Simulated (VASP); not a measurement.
# ZrAl3B3N (P4/mmm) in VASP: a series of runs

The runs below take ZrAl3B3N through relaxation of cell and atoms, with PBE.

Everything below comes from runs of VASP 6.6.1. Logs are shortened: lines on timing, memory, paths and dates and some standing lists are left out, and cuts for length are marked.

## (1) The cell of the first run

The structure is tetragonal, space group P4/mmm (No. 123). The conventional cell has a = 4.204 Å, b = 4.204 Å, c = 5.822 Å, α = 90.00°, β = 90.00°, γ = 90.00°. Within 3.8 Å of Zr (site symmetry 4/mmm) lie 10 Al at 2.91 to 3.59 Å and 4 N at 2.97 Å and 8 B at 3.20 Å. Within 2.8 Å of Al (site symmetry mmm) lie 2 Al at 2.10 Å and 6 B at 2.10 to 2.72 Å. Al (site symmetry 4/mmm) has 4 Al at 2.10 Å and 2 Zr at 2.91 Å and 4 B at 2.97 Å within 3.0 Å. Within 1.6 Å of B (site symmetry 4mm) lie 1 N at 1.18 Å. B (site symmetry 4/mmm) has 2 B at 1.73 Å and 4 Al at 2.10 Å within 2.3 Å. Within 1.6 Å of N (site symmetry 4/mmm) lie 2 B at 1.18 Å.

The cell was generated, and may not be a known phase.

## (2) Relaxation of cell and atoms, PBE

The input, INCAR:

```
ALGO = Normal ; EDIFF = 1E-6
EDIFFG = -0.08 ; ENCUT = 600
GGA = PE ; IBRION = 2
ISIF = 3 ; ISMEAR = 0
LASPH = True ; LCHARG = False
LREAL = False ; LWAVE = False
NELM = 100 ; NSW = 36
PREC = Accurate ; SIGMA = 0.15
```

The input, KPOINTS:

```
k-points
0
Gamma
  3 3 2
```

The input, POSCAR:

```
ZrAl3B3N
1.0
    4.2042782700      0.0000000000      0.0000000000
    0.0000000000      4.2042782700      0.0000000000
    0.0000000000      0.0000000000      5.8219423900
Zr Al B N
1 3 3 1
Direct
    0.5000000000      0.5000000000      0.5000000000
    0.0000000000      0.5000000000      0.0000000000
    0.5000000000      0.0000000000      0.0000000000
    0.5000000000      0.5000000000      0.0000000000
    0.0000000000      0.0000000000      0.2964686700
    0.0000000000      0.0000000000      0.7035313300
    0.0000000000      0.0000000000      0.0000000000
    0.0000000000      0.0000000000      0.5000000000
```

Potentials or basis: VASP PAW PBE potentials, release 64 (Zr_sv, Al, B, N).

Started as:

```
> cat potpaw_PBE.64/Zr_sv/POTCAR potpaw_PBE.64/Al/POTCAR potpaw_PBE.64/B/POTCAR potpaw_PBE.64/N/POTCAR > POTCAR
> mpirun -np 1 vasp_std > vasp.out
```

OUTCAR:

```text
EDIFF = 1E-6
   EDIFFG = -0.08
   ENCUT = 600
   GGA = PE
   IBRION = 2
   ISIF = 3
   ISMEAR = 0
   LASPH = True
   LREAL = False
   NELM = 100
   NSW = 36
   PREC = Accurate

 ion  position               nearest neighbor table
   1  0.500  0.500  0.500-   4 2.91   4 2.91   2 3.59   2 3.59   3 3.59   3 3.59   3 3.59   3 3.59
                             2 3.59   2 3.59
   2  0.000  0.500  0.000-   4 2.10   7 2.10   7 2.10   4 2.10   5 2.72   6 2.72   6 2.72   5 2.72
                             3 2.97   3 2.97   3 2.97   3 2.97   1 3.59   1 3.59   1 3.59   1 3.59
   3  0.500  0.000  0.000-   4 2.10   7 2.10   4 2.10   7 2.10   6 2.72   5 2.72   6 2.72   5 2.72
                             2 2.97   2 2.97   2 2.97   2 2.97   1 3.59   1 3.59   1 3.59   1 3.59
   4  0.500  0.500  0.000-   2 2.10   3 2.10   3 2.10   2 2.10   1 2.91   1 2.91
   5  0.000  0.000  0.296-   8 1.18   7 1.73   2 2.72   3 2.72   2 2.72   3 2.72
   6  0.000  0.000  0.704-   8 1.18   7 1.73   2 2.72   3 2.72   2 2.72   3 2.72
   7  0.000  0.000  0.000-   5 1.73   6 1.73   2 2.10   3 2.10   2 2.10   3 2.10
   8  0.000  0.000  0.500-   5 1.18   6 1.18

  LATTYP: Found a simple tetragonal cell.
 ALAT       =     4.2042782700
 C/A-ratio  =     1.3847661872

  Lattice vectors:

 A1 = (   4.2042782700,   0.0000000000,   0.0000000000)
 A2 = (   0.0000000000,   4.2042782700,   0.0000000000)
 A3 = (   0.0000000000,   0.0000000000,   5.8219423900)

Analysis of symmetry for initial positions (statically):
=====================================================================
 Subroutine PRICEL returns:
 Original cell was already a primitive cell.

 Routine SETGRP: Setting up the symmetry group for a
 simple tetragonal supercell.

 Subroutine GETGRP returns: Found 16 space group operations
 (whereof 16 operations were pure point group operations)
 out of a pool of 16 trial point group operations.

The static configuration has the point symmetry D_4h.

Analysis of symmetry for dynamics (positions and initial velocities):
=====================================================================
 Subroutine PRICEL returns:
 Original cell was already a primitive cell.

 Routine SETGRP: Setting up the symmetry group for a
 simple tetragonal supercell.

 Subroutine GETGRP returns: Found 16 space group operations
 (whereof 16 operations were pure point group operations)
 out of a pool of 16 trial point group operations.

The dynamic configuration has the point symmetry D_4h.

 Subroutine INISYM returns: Found 16 space group operations
 (whereof 16 operations are pure point group operations),
 and found     1 'primitive' translations

----------------------------------------------------------------------------------------

                                     Primitive cell

  volume of cell :     102.9084

  direct lattice vectors                    reciprocal lattice vectors
     4.204278270  0.000000000  0.000000000     0.237852953  0.000000000  0.000000000
     0.000000000  4.204278270  0.000000000     0.000000000  0.237852953  0.000000000
     0.000000000  0.000000000  5.821942390     0.000000000  0.000000000  0.171763981

  length of vectors
     4.204278270  4.204278270  5.821942390     0.237852953  0.237852953  0.171763981

  position of ions in fractional coordinates (direct lattice)
     0.500000000  0.500000000  0.500000000
     0.000000000  0.500000000  0.000000000
     0.500000000  0.000000000  0.000000000
     0.500000000  0.500000000  0.000000000
     0.000000000  0.000000000  0.296468670
     0.000000000  0.000000000  0.703531330
     0.000000000  0.000000000  0.000000000
     0.000000000  0.000000000  0.500000000

  ion indices of the primitive-cell ions
   primitive index   ion index
                 1           1
                 2           2
                 3           3
                 4           4
                 5           5
                 6           6
                 7           7
                 8           8

----------------------------------------------------------------------------------------

 KPOINTS: k-points

Automatic generation of k-mesh.
 Grid dimensions read from file:
 generate k-points for:    3    3    2

 Generating k-lattice:

  Cartesian coordinates                     Fractional coordinates (reciprocal lattice)
     0.079284318  0.000000000  0.000000000     0.333333333  0.000000000  0.000000000
     0.000000000  0.079284318  0.000000000     0.000000000  0.333333333  0.000000000
     0.000000000  0.000000000  0.085881990     0.000000000  0.000000000  0.500000000

  Length of vectors
     0.079284318  0.079284318  0.085881990

  Shift w.r.t. Gamma in fractional coordinates (k-lattice)
     0.000000000  0.000000000  0.000000000

 Subroutine IBZKPT returns following result:
 ===========================================

 Found      6 irreducible k-points:

 Following reciprocal coordinates:
            Coordinates               Weight
  0.000000  0.000000  0.000000      1.000000
  0.333333  0.000000  0.000000      4.000000
  0.333333  0.333333  0.000000      4.000000
  0.000000  0.000000  0.500000      1.000000
  0.333333  0.000000  0.500000      4.000000
  0.333333  0.333333  0.500000      4.000000
   k-points           NKPTS =      6   k-points in BZ     NKDIM =      6   number of bands    NBANDS=     22
   number of dos      NEDOS =    301   number of ions     NIONS =      8
   total plane-waves  NPLWV =  62208
   dimension x,y,z NGX =    36 NGY =   36 NGZ =   48
   dimension x,y,z NGXF=    72 NGYF=   72 NGZF=   96
   ions per type =               1   3   3   1
   NGX,Y,Z   is equivalent  to a cutoff of  14.24, 14.24, 13.71 a.u.
   NGXF,Y,Z  is equivalent  to a cutoff of  28.47, 28.47, 27.41 a.u.
 SYSTEM =  unknown system
   PREC   = accura    normal or accurate (medium, high low for compatibility)
   ISTART =      0    job   : 0-new  1-cont  2-samecut
   ICHARG =      2    charge: 1-file 2-atom 10-const
   ISPIN  =      1    spin polarized calculation?
   LNONCOLLINEAR =      F non collinear calculations
   LSORBIT =      F    spin-orbit coupling
   LASPH  =      T    aspherical Exc in radial PAW
   ENCUT  =  600.0 eV  44.10 Ry    6.64 a.u.   8.40  8.40 11.63*2*pi/ulx,y,z
   NELM   =    100;   NELMIN=  2; NELMDL= -5     # of ELM steps
   EDIFF  = 0.1E-05   stopping-criterion for ELM
   LREAL  =      F    real-space projection
   EDIFFG = -.8E-01   stopping-criterion for IOM
   NSW    =     36    number of steps for IOM
   IBRION =      2    ionic relax: 0-MD 1-quasi-New 2-CG
   NFREE  =      1    steps in history (QN), initial steepest desc. (CG)
   ISIF   =      3    stress and relaxation
   ISYM   =      2    0-nonsym 1-usesym 2-fastsym
   POTIM  = 0.5000    time-step for ionic-motion
   TEBEG  =    0.0;   TEEND  =   0.0 temperature during run
   PSTRESS=    0.0 pullay stress
   NELECT =      35.0000    total number of electrons
   NUPDOWN=      -1.0000    fix difference up-down
   EMIN   =  10.00;   EMAX   =-10.00  energy-range for DOS
   EFERMI =   0.00;   METHOD = LEGACY
   ISMEAR =     0;   SIGMA  =   0.15  broadening in eV -4-tet -1-fermi 0-gaus
   EFERMI_NEDOS =   21; number of points for ismear=-14 and -15
   IALGO  =     38    algorithm
   IMIX   =      4    mixing-type and parameters
     AMIX     =   0.40;   BMIX     =  1.00
     AMIX_MAG =   1.60;   BMIX_MAG =  1.00
  volume/ion in A,a.u.               =      12.86        86.81
  Fermi-wavevector in a.u.,A,eV,Ry     =   1.142740  2.159465 17.767217  1.305854
  Thomas-Fermi vector in A             =   2.279437
   LORBIT       =      0    0 simple, 1 ext, 2 COOP (PROOUT), +10 PAW based schemes
   GGA     = PE    functional components
   LHFCALC =     F    Hartree Fock is set to
   AEXX    =    0.0000 exact exchange contribution
   IVDW    =     0    specifies the selected vdW correction
   LEPSILON=     F    determine dielectric tensor
   LRPA    =     F    only Hartree local field effects (RPA)
 conjugate gradient relaxation of ions
 non-spin polarized calculation
 Gauss-broadening in eV      SIGMA  =   0.15
  energy-cutoff  :      600.00
  volume of cell :      102.91
 maximum number of plane-waves:      3451
 NGX is ok and might be reduce to    36

--------------------------------------- Ionic step        1  -------------------------------------------

 number of electron      35.0000000 magnetization

 Free energy of the ion-electron system (eV)
  ---------------------------------------------------
  ext. energy  EPLUGINS =         0.00000000
  ---------------------------------------------------
  free energy    TOTEN  =       -36.87743442 eV

  energy without entropy =      -36.81034761  energy(sigma->0) =      -36.84389101

------------------------ aborting loop because EDIFF is reached ----------------------------------------

  FORCE on cell =-STRESS in cart. coord.  units (eV):
  Direction    XX          YY          ZZ          XY          YZ          ZX
  --------------------------------------------------------------------------------------
  -------------------------------------------------------------------------------------
  Total       28.0467887     28.0467887     17.0261150      0.0000000      0.0000000      0.0000000
  in kB      436.6595016    436.6595016    265.0790064      0.0000000      0.0000000      0.0000000
  external PRESSURE =     379.4660032 kB  Pullay stress =       0.0000000 kB
[... 29 lines left out ...]
--------------------------------------- Ionic step        2  -------------------------------------------

 number of electron      34.9999999 magnetization

 E-fermi :   3.6107     XC(G=0):  -8.9059

 val. band max:        3.5236179686   @ k =   0.0000   0.0000   0.5000
 cond. band min:       3.6495061491   @ k =   0.3333   0.3333   0.5000
 fundamental gap:      0.1258881805
 Fermi energy:         3.6106903273

 k-point     1 :       0.0000    0.0000    0.0000
  band No.  band energies     occupation
      1     -47.3026      2.00000
      2     -25.2851      2.00000
      3     -25.2851      2.00000
      4     -25.0347      2.00000
      5      -9.0803      2.00000
      6      -7.3239      2.00000
[... 216 lines left out ...]
  FREE ENERGIE OF THE ION-ELECTRON SYSTEM (eV)
  ---------------------------------------------------
  free  energy   TOTEN  =       -40.3482673649 eV

  energy  without entropy=      -40.3125944461  energy(sigma->0) =      -40.33043091

 E-fermi :   6.9799     XC(G=0): -10.2116

 val. band max:        6.8921428493   @ k =   0.0000   0.0000   0.5000
 cond. band min:       6.9827992870   @ k =   0.0000   0.0000   0.0000
 fundamental gap:      0.0906564377
 Fermi energy:         6.9799372024

 k-point     1 :       0.0000    0.0000    0.0000
  band No.  band energies     occupation
      1     -43.4015      2.00000
      2     -21.4162      2.00000
      3     -21.4162      2.00000
      4     -21.2414      2.00000
      5     -10.3600      2.00000
      6      -5.4900      2.00000
[... 139 lines left out ...]
     21       7.8632      0.00000
     22       7.9011      0.00000

[... ionic steps 4 to 10 ...]

--------------------------------------- Ionic step       11  -------------------------------------------

 number of electron      34.9999998 magnetization

------------------------ aborting loop because EDIFF is reached ----------------------------------------
[... 79 lines left out ...]
--------------------------------------- Ionic step       13  -------------------------------------------

 number of electron      35.0000000 magnetization

 Free energy of the ion-electron system (eV)
  ---------------------------------------------------
  ext. energy  EPLUGINS =         0.00000000
  ---------------------------------------------------
  free energy    TOTEN  =       -43.64647414 eV

  energy without entropy =      -43.56459651  energy(sigma->0) =      -43.60553533

 E-fermi :   5.0348     XC(G=0):  -9.4109

 val. band max:        5.0341730910   @ k =   0.3333   0.3333   0.5000
 cond. band min:       5.0494514740   @ k =   0.3333   0.3333   0.0000
 fundamental gap:      0.0152783830
 Fermi energy:         5.0348380414

 k-point     1 :       0.0000    0.0000    0.0000
  band No.  band energies     occupation
      1     -45.1559      2.00000
      2     -23.2276      2.00000
      3     -23.2276      2.00000
      4     -22.9301      2.00000
      5     -12.4082      2.00000
      6      -5.5356      2.00000
[... 174 lines left out ...]
  FREE ENERGIE OF THE ION-ELECTRON SYSTEM (eV)
  ---------------------------------------------------
  free  energy   TOTEN  =       -43.6464741436 eV

  energy  without entropy=      -43.5645965121  energy(sigma->0) =      -43.60553533

 reached required accuracy - stopping structural energy minimisation
```

Wall time 5.9 min (1 thread of Intel Xeon 6975P-C (Granite Rapids), shared host); peak memory 0.25 GiB.

What came out:

```yaml
Free_energy: -43.6465 eV
Relaxed_volume: 17.11 Å³/atom
Relaxed_cell: a = 4.918 Å, b = 4.918 Å, c = 5.659 Å, α = 90.00°, β = 90.00°, γ = 90.00°
Space_group_after_relaxing_to_0.1_Å: P4/mmm (No. 123)
Pressure_after_relaxing: 0.2 GPa
Largest_force_after_relaxing: 0.036 eV/Å
Band_gap_on_the_k_mesh: zero (an odd number of electrons rules out a gap without spin polarisation)
```

Forces in eV/Å, atoms in the order of the input:
```
Zr   0.000  0.000  0.000
Al   0.000  0.000  0.000
Al   0.000  0.000  0.000
Al   0.000  0.000  0.000
B    0.000  0.000 -0.036
B    0.000  0.000  0.036
B    0.000  0.000  0.000
N    0.000  0.000  0.000
```

Final structure:
```
Zr Al B N
1.0
     4.91848    0.00000    0.00000
     0.00000    4.91848    0.00000
     0.00000    0.00000    5.65887
Zr Al B N
1 3 3 1
Direct
  0.50000 0.50000 0.50000
  0.00000 0.50000 0.00000
  0.50000 0.00000 0.00000
  0.50000 0.50000 0.00000
  0.00000 0.00000 0.26673
  0.00000 0.00000 0.73327
  0.00000 0.00000 0.00000
  0.00000 0.00000 0.50000
```

Caveat: the k points lie up to 0.56 Å⁻¹ apart in the final cell, too coarse for converged energies and pressures of a metal; the volume moved by over 15 % at a fixed basis, so the end points are rough; an odd number of electrons without spin polarisation forces a metal; a magnetic or distorted state may lie lower; the relaxation stopped at a loose force limit of 0.08 eV/Å, so its end isn't a converged minimum.

## (3) Relaxation of cell and atoms, PBE

This run uses another cell than the first one, of 12.50 Å³/atom.

The input, INCAR:

```
  ALGO = Normal
  EDIFF = 1E-7
  EDIFFG = -0.08
  ENCUT = 600
  GGA = PE
  IBRION = 2
  ISIF = 3
  ISMEAR = 0
  LASPH = True
  LCHARG = False
  LREAL = False
  LWAVE = False
  NELM = 60
  NSW = 36
  PREC = Accurate
  SIGMA = 0.15
```

KPOINTS is that of step 2.

The input, POSCAR:

```
ZrAl3B3N
1.0
    3.6071979900      0.0000000000      0.0000000000
    0.0000000000      3.6071979900      0.0000000000
    0.0000000000      0.0000000000      7.6881245300
Zr Al B N
1 3 3 1
Direct
    0.5000000000      0.5000000000      0.5000000000
    0.0000000000      0.5000000000      0.0000000000
    0.5000000000      0.0000000000      0.0000000000
    0.5000000000      0.5000000000      0.0000000000
    0.5000000000      0.5000000000      0.7406506700
    0.5000000000      0.5000000000      0.2593493300
    0.0000000000      0.0000000000      0.5000000000
    0.0000000000      0.0000000000      0.0000000000
```

Potentials or basis: VASP PAW PBE potentials, release 64 (Zr_sv, Al, B, N).

Started as:

```
> cat potpaw_PBE.64/Zr_sv/POTCAR potpaw_PBE.64/Al/POTCAR potpaw_PBE.64/B/POTCAR potpaw_PBE.64/N/POTCAR > POTCAR
> mpirun -np 1 vasp_std > vasp.out
```

It took 2.9 min on 1 thread of Intel Xeon 8481C, shared host; peak memory 0.25 GiB.

Results (log left out):

- Free energy: -33.0462 eV
- Relaxed volume: 20.94 Å³/atom
- Relaxed cell: a = 4.398 Å, b = 4.398 Å, c = 8.662 Å, α = 90.00°, β = 90.00°, γ = 90.00°
- Space group after relaxing (to 0.1 Å): P4/mmm (No. 123)
- Energy gained by relaxing: 1576.3 meV/atom
- Ionic steps: 8
- Pressure after relaxing: 0.2 GPa
- Largest force after relaxing: 0.010 eV/Å
- Band gap on the k mesh: zero (an odd number of electrons rules out a gap without spin polarisation)

Forces on the atoms (eV/Å):
```
Zr   0.000  0.000  0.000
Al   0.000  0.000  0.000
Al   0.000  0.000  0.000
Al   0.000  0.000  0.000
B    0.000  0.000  0.010
B    0.000  0.000 -0.010
B    0.000  0.000  0.000
N    0.000  0.000  0.000
```

Stress tensor (GPa, compression positive):
```
0.18 0.00 0.00
0.00 0.18 0.00
0.00 0.00 0.26
```

Step by step:
```
step  energy change (eV)  largest force (eV/Å)  pressure (GPa)  volume (Å³)
   1              0.0000                6.4327           75.18       100.04
   2            -10.4797                2.9660           -6.61       208.72
   3            -12.4821                0.3399            2.20       160.26
   4            -12.4864                0.4995            1.31       162.76
   5            -12.5952                0.2982           -0.15       167.78
   6            -12.5957                0.3655           -0.26       168.28
   7            -12.6077                0.1717            0.01       167.86
   8            -12.6108                0.0098            0.20       167.52
```

Final structure:
```
CELL_PARAMETERS angstrom
4.39780 0.00000 0.00000
0.00000 4.39780 0.00000
0.00000 0.00000 8.66174
ATOMIC_POSITIONS crystal
Zr 0.50000 0.50000 0.50000
Al 0.00000 0.50000 0.00000
Al 0.50000 0.00000 0.00000
Al 0.50000 0.50000 0.00000
B 0.50000 0.50000 0.76839
B 0.50000 0.50000 0.23161
B 0.00000 0.00000 0.50000
N 0.00000 0.00000 0.00000
```

Levels at points of the mesh, in eV from the Fermi level:
```tsv
k point	band 16	band 17	band 18	band 19	band 20	band 21
(0.00, 0.00, 0.00)	-0.42	-0.09	-0.09	0.66	0.66	1.24
(0.00, 0.00, 0.50)	-0.58	0.47	0.47	0.62	0.87	1.19
```

Caveat: the k points lie up to 0.48 Å⁻¹ apart in the final cell, too coarse for converged energies and pressures of a metal; the volume moved by over 15 % at a fixed basis, so the end points are rough; an odd number of electrons without spin polarisation forces a metal; a magnetic or distorted state may lie lower.

(Continued in part 2 of 2.)

The gap in the log of VASP goes by the Fermi energy; the results here count the filled bands.